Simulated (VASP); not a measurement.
# TmC (F-43m) in VASP: density of states with PBEsol

Aim: the density of states of TmC with PBEsol.

All numbers are computed with VASP 6.6.1; they aren't measurements. Logs are shortened: lines on timing, memory, paths and dates and some standing lists are left out, and cuts for length are marked.

### Step 1. The cell of the first run

Symmetry: F-43m, No. 216, cubic system. The conventional cell has a = 5.249 Å, b = 5.249 Å, c = 5.249 Å, α = 90.00°, β = 90.00°, γ = 90.00°. Within 3.0 Å of Tm (site symmetry -43m) lie 4 C at 2.27 Å. Within 3.0 Å of C (site symmetry -43m) lie 4 Tm at 2.27 Å.

### Step 2. Density of states, PBEsol, collinear spin, ferromagnetic start

Input file POSCAR:

```
TmC
1.0
    0.0000000000      2.6247221877      2.6247221877
    2.6247221877      0.0000000000      2.6247221877
    2.6247221877      2.6247221877      0.0000000000
Tm C
1 1
Direct
    0.0000000000      0.0000000000      0.0000000000
    0.2500000000      0.2500000000      0.2500000000
```

Input file INCAR.step1:

```
SYSTEM = TmC
PREC     = Accurate       ! precision mode
ENCUT    = 520            ! plane-wave cutoff, eV
EDIFF    = 1E-6           ! SCF threshold, eV
ISMEAR   = 0              ! smearing method
SIGMA    = 0.05           ! smearing width, eV
LREAL    = .FALSE.        ! projectors in reciprocal space
LASPH    = .TRUE.         ! aspherical terms in the spheres
NELM     = 150            ! most SCF steps
ALGO     = Normal         ! electronic algorithm
ISIF     = 2              ! what is computed and relaxed
LWAVE    = .FALSE.        ! write WAVECAR
LCHARG   = .TRUE.         ! write CHGCAR
ISPIN    = 2              ! spin polarisation
MAGMOM   = 1.8 0          ! initial moments
LMAXMIX  = 6              ! l up to which the mixer works
GGA      = PS             ! functional
NBANDS   = 24             ! bands
```

Input file KPOINTS.step1:

```
Automatic mesh
0
G
  10 10 10
  0 0 0
```

Input file INCAR.step2:

```
SYSTEM = TmC
PREC     = Accurate       ! precision mode
ENCUT    = 520            ! plane-wave cutoff, eV
EDIFF    = 1E-6           ! SCF threshold, eV
ISMEAR   = -5             ! smearing method
SIGMA    = 0.05           ! smearing width, eV
LREAL    = .FALSE.        ! projectors in reciprocal space
LASPH    = .TRUE.         ! aspherical terms in the spheres
NELM     = 150            ! most SCF steps
ALGO     = Normal         ! electronic algorithm
ISIF     = 2              ! what is computed and relaxed
LWAVE    = .FALSE.        ! write WAVECAR
LCHARG   = .FALSE.        ! write CHGCAR
ISPIN    = 2              ! spin polarisation
MAGMOM   = 1.8 0          ! initial moments
LORBIT   = 11             ! projections on sites
LMAXMIX  = 6              ! l up to which the mixer works
GGA      = PS             ! functional
NBANDS   = 24             ! bands
NEDOS    = 2001           ! points of the DOS
ICHARG   = 11             ! starting density
```

Input file KPOINTS.step2:

```
Automatic mesh
0
G
  15 15 15
  0 0 0
```

Potentials or basis: VASP PAW PBE potentials, release 64 (Tm, C).

Started as:

```bash
> cat potpaw_PBE.64/Tm/POTCAR potpaw_PBE.64/C/POTCAR > POTCAR
> cp INCAR.step1 INCAR
> cp KPOINTS.step1 KPOINTS
> mpirun -np 1 vasp_std > vasp.out
> cp INCAR.step2 INCAR
> cp KPOINTS.step2 KPOINTS
> mpirun -np 1 vasp_std > vasp.out
```

OUTCAR:

```text
SYSTEM = TmC
   PREC = Accurate
   ENCUT = 520
   EDIFF = 1E-6
   ISMEAR = -5
   LREAL = .FALSE.
   LASPH = .TRUE.
   NELM = 150
   ISIF = 2
   ISPIN = 2
   LORBIT = 11
   GGA = PS
   ICHARG = 11

 ion  position               nearest neighbor table
   1  0.000  0.000  0.000-   2 2.27   2 2.27   2 2.27   2 2.27
   2  0.250  0.250  0.250-   1 2.27   1 2.27   1 2.27   1 2.27

  LATTYP: Found a face centered cubic cell.
 ALAT       =     5.2494443754

  Lattice vectors:

 A1 = (   0.0000000000,   2.6247221877,   2.6247221877)
 A2 = (   2.6247221877,   0.0000000000,   2.6247221877)
 A3 = (   2.6247221877,   2.6247221877,   0.0000000000)

Analysis of symmetry for initial positions (statically):
=====================================================================
 Subroutine PRICEL returns:
 Original cell was already a primitive cell.

 Routine SETGRP: Setting up the symmetry group for a
 face centered cubic supercell.

 Subroutine GETGRP returns: Found 24 space group operations
 (whereof 24 operations were pure point group operations)
 out of a pool of 48 trial point group operations.

The static configuration has the point symmetry T_d .

Analysis of symmetry for dynamics (positions and initial velocities):
=====================================================================
 Subroutine PRICEL returns:
 Original cell was already a primitive cell.

 Routine SETGRP: Setting up the symmetry group for a
 face centered cubic supercell.

 Subroutine GETGRP returns: Found 24 space group operations
 (whereof 24 operations were pure point group operations)
 out of a pool of 48 trial point group operations.

The dynamic configuration has the point symmetry T_d .

Analysis of structural, dynamic, and magnetic symmetry:
=====================================================================
 Subroutine PRICEL returns:
 Original cell was already a primitive cell.

 Routine SETGRP: Setting up the symmetry group for a
 face centered cubic supercell.

 Subroutine GETGRP returns: Found 24 space group operations
 (whereof 24 operations were pure point group operations)
 out of a pool of 48 trial point group operations.

The overall configuration has the point symmetry T_d .

 Subroutine INISYM returns: Found 24 space group operations
 (whereof 24 operations are pure point group operations),
[... 111 lines left out ...]
   EMIN   =  10.00;   EMAX   =-10.00  energy-range for DOS
   EFERMI =   0.00;   METHOD = LEGACY
   ISMEAR =    -5;   SIGMA  =   0.05  broadening in eV -4-tet -1-fermi 0-gaus
   EFERMI_NEDOS =   21; number of points for ismear=-14 and -15
   IALGO  =     38    algorithm
   IMIX   =      4    mixing-type and parameters
     AMIX     =   0.40;   BMIX     =  1.00
     AMIX_MAG =   1.60;   BMIX_MAG =  1.00
  volume/ion in A,a.u.               =      18.08       122.02
  Fermi-wavevector in a.u.,A,eV,Ry     =   1.485147  2.806521 30.009844  2.205661
  Thomas-Fermi vector in A             =   2.598595
   LORBIT       =     11    0 simple, 1 ext, 2 COOP (PROOUT), +10 PAW based schemes
   GGA     = PS    functional components
   LHFCALC =     F    Hartree Fock is set to
   AEXX    =    0.0000 exact exchange contribution
   IVDW    =     0    specifies the selected vdW correction
   LEPSILON=     F    determine dielectric tensor
   LRPA    =     F    only Hartree local field effects (RPA)
 spin polarized calculation
 Fermi weights with tetrahedron method with Bloechl corrections
  energy-cutoff  :      520.00
  volume of cell :       36.16
 maximum number of plane-waves:       990

 number of electron      26.9999996 magnetization       1.8316401

 Free energy of the ion-electron system (eV)
  ---------------------------------------------------
  ext. energy  EPLUGINS =         0.00000000
  ---------------------------------------------------
  free energy    TOTEN  =       -12.57290674 eV

  energy without entropy =      -12.57290674  energy(sigma->0) =      -12.57290674

 E-fermi :   1.3886     XC(G=0): -10.8139

 val. band max:        1.4129601654   @ k =   0.4000   0.3333   0.0667
 cond. band min:       1.3883208377   @ k =   0.3333   0.2000   0.0000
 fundamental gap:     -0.0246393277
 Fermi energy:         1.3886237867

 spin component 1

 k-point     1 :       0.0000    0.0000    0.0000
  band No.  band energies     occupation
      1     -48.2054      1.00000
      2     -21.1022      1.00000
      3     -21.1022      1.00000
      4     -21.1022      1.00000
      5      -8.2466      1.00000
      6      -0.3510      1.00000
[... 637 lines left out ...]
     23      15.3293      0.00000
     24      15.7759      0.00000

 [... further k-points ...]

 spin component 2

 k-point     1 :       0.0000    0.0000    0.0000
  band No.  band energies     occupation
      1     -47.5077      1.00000
      2     -20.5981      1.00000
      3     -20.5981      1.00000
      4     -20.5981      1.00000
      5      -8.0512      1.00000
      6       0.1178      1.00000
[... 637 lines left out ...]
     23      15.4975      0.00000
     24      15.9438      0.00000

 [... further k-points ...]
[... 5 lines left out ...]
  --------------------------------------------------------------------------------------
  -------------------------------------------------------------------------------------
  Total       -0.6272723     -0.6272723     -0.6272723      0.0000000      0.0000000      0.0000000
  in kB      -27.7898800    -27.7898800    -27.7898800      0.0000000      0.0000000      0.0000000
  external PRESSURE =     -27.7898800 kB  Pullay stress =       0.0000000 kB

 VOLUME and BASIS-vectors are now :
 -----------------------------------------------------------------------------
  energy-cutoff  :      520.00
  volume of cell :       36.16
      direct lattice vectors                 reciprocal lattice vectors
     0.000000000  2.624722188  2.624722188    -0.190496351  0.190496351  0.190496351
     2.624722188  0.000000000  2.624722188     0.190496351 -0.190496351  0.190496351
     2.624722188  2.624722188  0.000000000     0.190496351  0.190496351 -0.190496351

 POSITION                                       TOTAL-FORCE (eV/Angst)
 -----------------------------------------------------------------------------------
      0.00000      0.00000      0.00000        -0.000000     -0.000000     -0.000000
      1.31236      1.31236      1.31236         0.000000      0.000000      0.000000
 -----------------------------------------------------------------------------------
    total drift:                               -0.000000     -0.000000     -0.000000

  FREE ENERGIE OF THE ION-ELECTRON SYSTEM (eV)
  ---------------------------------------------------
  free  energy   TOTEN  =       -12.5729067375 eV

  energy  without entropy=      -12.5729067375  energy(sigma->0) =      -12.57290674

 total charge

# of ion       s       p       d       f       tot
--------------------------------------------------
    1        2.186   6.014   0.724  12.266  21.190
    2        0.935   1.364   0.000   0.000   2.299
--------------------------------------------------
tot          3.121   7.378   0.724  12.266  23.490

 magnetization (x)

# of ion       s       p       d       f       tot
--------------------------------------------------
    1        0.011  -0.013   0.072   1.552   1.622
    2        0.001   0.074   0.000   0.000   0.076
--------------------------------------------------
tot          0.013   0.061   0.072   1.552   1.697
```

OUTCAR.step1:

```text
SYSTEM = TmC
   PREC = Accurate
   ENCUT = 520
   EDIFF = 1E-6
   ISMEAR = 0
   LREAL = .FALSE.
   LASPH = .TRUE.
[... 1538 lines left out ...]
      0.00000      0.00000      0.00000         0.000000      0.000000      0.000000
      1.31236      1.31236      1.31236        -0.000000     -0.000000     -0.000000
 -----------------------------------------------------------------------------------
    total drift:                               -0.000000     -0.000000     -0.000000

  FREE ENERGIE OF THE ION-ELECTRON SYSTEM (eV)
  ---------------------------------------------------
  free  energy   TOTEN  =       -12.5792194983 eV

  energy  without entropy=      -12.5676141417  energy(sigma->0) =      -12.57341682
```

Wall time 4.8 min (1 thread of Intel Xeon Platinum 8488C (Sapphire Rapids), shared host); peak memory 0.3 GiB.

What came out:

* Net moment: 1.83 μB per cell
* Site moments: Tm +1.62; C +0.08 μB
* Valence electrons inside the program's atomic spheres: Tm 21.19; C 2.30

Caveat: the magnetic or orbital state may not be the lowest; the PAW data sets were made with another functional, which shifts forces and pressure a little; spin-orbit coupling is left out, which moves the levels of the heavy elements; without U or exact exchange the f levels are misplaced, which can close gaps and shift moments and volumes; tetrahedron occupations give inexact forces and stress in metals. The state reached can hang on the start; a lower one may exist.
